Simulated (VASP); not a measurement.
Set up this calculation in VASP 6.6.1, as the native input.

```
Task                   : single point
Functional             : PBEsol
Potentials or basis    : VASP PAW PBE potentials, release 64 (Ag)
Cutoff                 : 520 eV
k mesh                 : 16 × 16 × 16
Occupations            : gaussian, width 0.1 eV
Spin                   : no spin polarisation
Dipole correction      : no
Further INCAR settings : ALGO = Fast; EDIFF = 1e-06; NBANDS = 18
```

The structure of Ag lies in POSCAR:

```
Ag
1.0
    3.2251146552      0.0000000000      0.0000000000
    0.0000000000      3.2251146552      0.0000000000
    0.0483767198      0.0000000000      3.2251146552
Ag
2
Direct
    0.0000000000      0.0000000000      0.0000000000
    0.5000000000      0.5000000000      0.5000000000
```

This isn't the form of Ag at room conditions, which is fcc.

This cell differs from its parent crystal: shear of c along a, cell held: +1.5 %.

These files were run (other wordings do the same):

INCAR

```
ALGO = Fast
EDIFF = 1E-6
ENCUT = 520
GGA = PS
ISIF = 2
ISMEAR = 0
LASPH = T
LCHARG = F
LREAL = F
LWAVE = F
NBANDS = 18
NELM = 60
PREC = Accurate
SIGMA = 0.1
```

KPOINTS

```
k-points
0
Gamma
  16 16 16
```

Potentials or basis: VASP PAW PBE potentials, release 64 (Ag).

Run with:

```bash
$ cat potpaw_PBE.64/Ag/POTCAR > POTCAR
$ mpirun -np 1 vasp_std > vasp.out
```

It gave:

- Pressure: -0.3 GPa
- Band gap on the k mesh: zero (bands 11 and 12 overlap by 7.66 eV)

Caveat: the cell differs from its parent crystal (shear of c along a, cell held: +1.5 %); the PAW data sets were made with another functional, which shifts forces and pressure a little.

It took 9.1 min on 1 thread of Intel Xeon 8259CL, on a shared host, peak memory 0.62 GiB.
